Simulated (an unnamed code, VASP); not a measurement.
One calculation of InP, two programs

POSCAR

```
InP
1.0
    2.9305000000     -2.9305000000      0.0000000000
    2.9305000000      0.0000000000     -2.9305000000
    5.8610000000      5.8610000000      5.8610000000
In P
3 3
Direct
    0.6666666667      0.6666666667      0.3333333333
    0.0000000000      0.0000000000      0.0000000000
    0.3333333333      0.3333333333      0.6666666667
    0.6666666667      0.6666666667      0.0833333333
    1.0000000000      1.0000000000      0.7500000000
    0.3333333333      0.3333333333      0.4166666667
```

File INCAR.step1:

```
SYSTEM = InP
PREC = Accurate
ENCUT = 520
ISMEAR = 0
SIGMA = 0.05
LREAL = .FALSE.
LASPH = .TRUE.
NELM = 60
NBANDS = 36
GGA = PE
ALGO = Normal
EDIFF = 1E-4
LWAVE = .TRUE.
LCHARG = .FALSE.
```

File INCAR.step2:

```
SYSTEM = InP
PREC = Accurate
ENCUT = 520
EDIFF = 1E-6
ISMEAR = 0
SIGMA = 0.05
LREAL = .FALSE.
LASPH = .TRUE.
NELM = 60
ALGO = Normal
ISIF = 2
LWAVE = .FALSE.
LCHARG = .TRUE.
METAGGA = R2SCAN
LMIXTAU = .TRUE.
LELF = .TRUE.
LVHAR = .TRUE.
NBANDS = 36
ISTART = 1
```

The input KPOINTS:

```
regular mesh
0
G
  8 8 3
  0 0 0
```

Input for the unnamed code:

```yaml
crystal:
  lattice:
    - [2.9305, -2.9305, 0.0]
    - [2.9305, 0.0, -2.9305]
    - [5.861, 5.861, 5.861]
  atoms:
    - { symbol: In, position: [0.6666666667, 0.6666666667, 0.3333333333] }
    - { symbol: In, position: [0.0, 0.0, 0.0] }
    - { symbol: In, position: [0.3333333333, 0.3333333333, 0.6666666667] }
    - { symbol: P, position: [0.6666666667, 0.6666666667, 0.0833333333] }
    - { symbol: P, position: [1.0, 1.0, 0.75] }
    - { symbol: P, position: [0.3333333333, 0.3333333333, 0.4166666667] }
basis:
  ecutwfc: 500
kpoints:
  mp_grid: { grid: [8, 8, 3] }
hamiltonian:
  xc: r2scan
scf:
  occupations: { method: gaussian, width: 0.05 }
output:
  forces: true
  stress: true
  eigenvalues: true
```

Alike in both runs: task single point; functional r2SCAN; k mesh 8 × 8 × 3; occupations gaussian, width 0.05 eV; no spin polarisation.

|  | VASP | unnamed code |
| --- | --- | --- |
| version | VASP 6.6.1 | unnamed code |
| potentials or method | VASP PAW PBE potentials, release 64 (In_d, P), cutoff 520 eV | scalar-relativistic, plane waves, PAW |
| valence electrons in the cell | 54 | 54 |

|  | VASP | unnamed code | unnamed code less VASP |
| --- | --- | --- | --- |
| gap on the k mesh at the Fermi level (eV) | 1.17 | 1.16 | -0.004 |
| least direct gap on the mesh (eV) | 1.17 | 1.16 | -0.004 |
| pressure (GPa) | 1.5 | 1.7 | +0.16 |

VASP's potentials were made for PBE, not for r2SCAN. With one functional, cell and mesh, what is left measures potentials, basis and numerics.

Cost of the runs:

|  | unnamed code | VASP |
| --- | --- | --- |
| wall time | 10 s | not given |
| run on | 2 threads | 1 core |
| processor | Intel Xeon Platinum 8488C (Sapphire Rapids) | Intel Xeon 6975P-C (Granite Rapids) |
| launch command | `dft run input.yaml --threads 2 --pin off --max-ram 5120MiB --backend cpu --events-out ev --progress --plain --runs-dir out` | `mpirun -np 1 vasp_std > vasp.out` |

Each time is that of a single run on a host shared with other jobs, which can slow it. A time includes anything else that the run computed. The unnamed code was a development build. These times show the scale of the cost.
